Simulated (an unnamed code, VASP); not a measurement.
## YSi2: VASP beside the unnamed code

Contents of INCAR:

```
SYSTEM = YSi2
PREC = Accurate
ENCUT = 520
EDIFF = 1E-6
ISMEAR = 1
SIGMA = 0.1
LREAL = .FALSE.
LASPH = .TRUE.
NELM = 100
ALGO = Normal
ISIF = 2
LWAVE = .FALSE.
LCHARG = .FALSE.
NBANDS = 16
```

File KPOINTS:

```
Automatic mesh
0
G
  6 6 5
  0 0 0
```

The input POSCAR:

```
YSi2
1.0
    3.8500000000      0.0000000000      0.0000000000
   -1.9250000000      3.3342000000      0.0000000000
    0.0000000000      0.0000000000      4.1400000000
Y Si
1 2
Direct
    0.9952300000      0.9995800000      0.9999400000
    0.3346200000      0.6846300000      0.5158100000
    0.6585000000      0.3270400000      0.4952000000
```

Input for the unnamed code:

```yaml
crystal:
  lattice:
    - [3.85, 0.0, 0.0]
    - [-1.925, 3.3342, 0.0]
    - [0.0, 0.0, 4.14]
  atoms:
    - { symbol: "Y", position: [0.99523, 0.99958, 0.99994] }
    - { symbol: Si, position: [0.33462, 0.68463, 0.51581] }
    - { symbol: Si, position: [0.6585, 0.32704, 0.4952] }
basis:
  ecutwfc: 540.0
  xc_grid: 2
kpoints:
  mp_grid:
    grid: [6, 6, 5]
hamiltonian:
  xc: lda
scf:
  convergence:
    dr2_threshold: 1.0e-09
  occupations:
    method: methfessel_paxton
    width: 0.1
output:
  forces: true
  stress: true
```

Alike in both runs: task single point; functional LDA; k mesh 6 × 6 × 5; occupations methfessel-paxton of order 1, width 0.1 eV; no spin polarisation.

|  | VASP | unnamed code |
| --- | --- | --- |
| version | VASP 6.6.1 | unnamed code |
| potentials or method | VASP PAW LDA potentials, release 64 (Y_sv, Si), cutoff 520 eV | plane waves, PAW |
| valence electrons in the cell | 19 | 19 |

VASP gave:

| Quantity | Value |
| --- | --- |
| pressure (GPa) | 5.6 |
| traceless stress, the component that is largest in VASP (GPa) | -9.61 |
| rms of the force components (eV/Å) | 0.634 |

Problem. Which values does the unnamed code return?

Solution. Pressure (GPa): 5.5; traceless stress, the component that is largest in VASP (GPa): -9.61; rms of the force components (eV/Å): 0.633.

LDA's correlation is that of Perdew and Zunger in VASP and of Perdew and Wang (1992) in the unnamed code. Atom by atom the forces differ by 0.001 eV/Å (rms over components). The unnamed code's warnings: stress scf threshold loose.
